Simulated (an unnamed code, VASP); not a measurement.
## Two plane-wave programs on BeH2

```
Be H
1.0
     3.84302    0.00000    0.00000
     0.00000    3.84302    0.00000
     0.00000    0.00000    2.29357
Be H
2 4
Direct
  0.00000 0.00000 0.00000
  0.50000 0.50000 0.50000
  0.30384 0.30384 0.00000
  0.19616 0.80384 0.50000
  0.69616 0.69616 0.00000
  0.80384 0.19616 0.50000
```

Change from the starting cell: species swapped into the SnO2 type (P4_2/mnm, No. 136).

Alike in both runs: functional PBE; k mesh 3 × 3 × 5; occupations gaussian, width 0.15 eV; no spin polarisation.

The unnamed code relaxed the structure, and its values are those at the end. VASP's run is a single point on that final structure, the one shown.

```csv
,VASP,unnamed code
version,VASP 6.6.1,unnamed code
potentials or method,"VASP PAW PBE potentials, release 64 (Be, H), cutoff 600 eV","scalar-relativistic, plane waves, PAW"
valence electrons in the cell,8,8
```

|  | VASP | unnamed code | unnamed code less VASP |
| --- | --- | --- | --- |
| gap on the k mesh at the Fermi level (eV) | 3.99 | 3.99 | -0.001 |
| least direct gap on the mesh (eV) | 4.65 | 4.66 | 0.000 |
| pressure (GPa) | 0.2 | 0.2 | -0.02 |
| rms of the force components (eV/Å) | 0.010 | 0.012 | +0.0015 |

The k mesh is coarse, so the values compare programs but aren't converged.

Cost of the runs:

|  | unnamed code | VASP |
| --- | --- | --- |
| wall time | 1.3 s | not given |
| run on | 1 thread | 1 core |
| processor | Intel Xeon 6975P-C (Granite Rapids) | Intel Xeon 8259CL |
| launch command | `dft run input.yaml --threads 1 --pin off --max-ram 2560MiB --backend cpu --events-out ev --progress --plain --runs-dir out` | `mpirun -np 1 vasp_std > vasp.out` |

Each run was timed once on a host shared with other jobs, which can slow it. The unnamed code's time covers its whole relaxation, of 5 steps. The unnamed code was a development build. These times show the scale of the cost.
